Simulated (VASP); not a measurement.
Set up this calculation in VASP 6.6.1, as the native input.

- Task: relaxation of cell and atoms
- Functional: PBE
- Potentials or basis: VASP PAW PBE potentials, release 64 (B, P)
- Cutoff: 600 eV
- k mesh: 10 × 8 × 12
- Occupations: gaussian, width 0.1 eV
- Spin: no spin polarisation
- Dipole correction: no
- Further INCAR settings: ALGO = Normal; EDIFF = 1e-07; IBRION = 2; EDIFFG = -0.01; NSW = 100; ISIF = 3

The structure of B2P lies in POSCAR:

```
B2P
1.0
    3.9727480319      0.0000000000      0.0000000000
    0.0000000000      4.9401657977      0.0000000000
    0.0000000000      0.0000000000      3.1081990929
B P
4 2
Direct
    0.1710228306      0.3996535718      0.0000000000
    0.8289771694      0.6003464282      0.0000000000
    0.6710228306      0.1003464282      0.5000000000
    0.3289771694      0.8996535718      0.5000000000
    0.0000000000      0.0000000000      0.0000000000
    0.5000000000      0.5000000000      0.5000000000
```

The input as run:

INCAR

```
PREC     = Accurate       # precision mode
ENCUT    = 600            # plane-wave cutoff, eV
EDIFF    = 1E-7           # SCF threshold, eV
ISMEAR   = 0              # smearing method
SIGMA    = 0.1            # smearing width, eV
LREAL    = False          # projectors in reciprocal space
LASPH    = True           # aspherical terms in the spheres
NELM     = 60             # most SCF steps
ALGO     = Normal         # electronic algorithm
ISIF     = 3              # what is computed and relaxed
LWAVE    = False          # write WAVECAR
LCHARG   = False          # write CHGCAR
GGA      = PE             # functional
IBRION   = 2              # ionic algorithm
NSW      = 100            # ionic steps
EDIFFG   = -0.01          # ionic threshold
```

KPOINTS

```
Automatic mesh
0
Gamma
  10 8 12
```

Potentials or basis: VASP PAW PBE potentials, release 64 (B, P).

Run with:

```sh
$ cat potpaw_PBE.64/B/POTCAR potpaw_PBE.64/P/POTCAR > POTCAR
$ mpirun -np 1 vasp_std > vasp.out
```

Results of the run:

| Property | Result |
| --- | --- |
| Relaxed volume | 10.12 Å³/atom |
| Relaxed cell | a = 3.981 Å, b = 4.935 Å, c = 3.091 Å, α = 90.00°, β = 90.00°, γ = 90.00° |
| Space group after relaxing (to 0.1 Å) | Pnnm (No. 58) |
| Energy gained by relaxing | 0.5 meV/atom |
| Ionic steps | 8 |
| Pressure after relaxing | 0.0 GPa |
| Band gap on the k mesh | zero (bands 11 and 12 overlap by 3.13 eV) |

Wall time 8.3 min on 1 thread of Intel(R) Xeon(R) Platinum 8488C (Sapphire Rapids), with other jobs on the host, peak memory 0.33 GiB.
